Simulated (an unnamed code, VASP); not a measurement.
One calculation of PbS2, two programs

The input INCAR:

```
SYSTEM = PbS2
ALGO = Normal
EDIFF = 1E-6
ENCUT = 500
GGA = PE
GGA_COMPAT = .False.
ISIF = 2
ISMEAR = 0
LASPH = .True.
LCHARG = .True.
LELF = .True.
LREAL = .False.
LVHAR = .True.
LWAVE = .False.
NBANDS = 20
NELM = 120
PREC = Accurate
SIGMA = 0.05
```

KPOINTS

```
k-points
0
Gamma
  10 10 10
  0 0 0
```

Contents of POSCAR:

```
PbS2
1.0
    0.0000000000      3.3276717015      3.3276717015
    3.3276717015      0.0000000000      3.3276717015
    3.3276717015      3.3276717015      0.0000000000
Pb S
1 2
Direct
    0.0000000000      0.0000000000      0.0000000000
    0.2500000000      0.2500000000      0.2500000000
    0.7500000000      0.7500000000      0.7500000000
```

Input for the unnamed code:

```yaml
crystal:
  lattice:
    - [0.0, 3.3276717015, 3.3276717015]
    - [3.3276717015, 0.0, 3.3276717015]
    - [3.3276717015, 3.3276717015, 0.0]
  atoms:
    - { symbol: Pb, position: [0.0, 0.0, 0.0] }
    - { symbol: S, position: [0.25, 0.25, 0.25] }
    - { symbol: S, position: [0.75, 0.75, 0.75] }
basis:
  ecutwfc: 420
  ecutrho_ratio: 4
kpoints:
  mp_grid: { grid: [10, 10, 10] }
hamiltonian:
  xc: pbe
scf:
  occupations: { method: gaussian, width: 0.05 }
output:
  forces: true
  stress: true
  eigenvalues: true
```

Alike in both runs: task single point; functional PBE; k mesh 10 × 10 × 10; occupations gaussian, width 0.05 eV; no spin polarisation.

```csv
,VASP,unnamed code
version,VASP 6.6.1,unnamed code
potentials or method,"VASP PAW PBE potentials, release 64 (Pb_d, S)","scalar-relativistic, plane waves, PAW"
plane-wave cutoff (eV),500,420
valence electrons in the cell,26,26
```

The unnamed code gave:

* gap on the k mesh at the Fermi level (eV): none
* pressure (GPa): 2.9

What did VASP give for the same quantities?

gap on the k mesh at the Fermi level (eV): none; pressure (GPa): 2.8.

A gap of «none» marks a metal or a gap that the smearing closes.

Neither program's run includes spin-orbit coupling.

Cost of the runs:

- unnamed code: 1.2 s of wall time on 2 threads of an Intel Xeon Platinum 8488C (Sapphire Rapids), started by `dft run input.yaml --threads 2 --pin off --max-ram 2662MiB --backend cpu --events-out ev --progress --plain --runs-dir out`.

Each time is that of a single run on a shared host, so it is rough. A time includes anything else that the run computed. The unnamed code was a development build. These times show the scale of the cost.
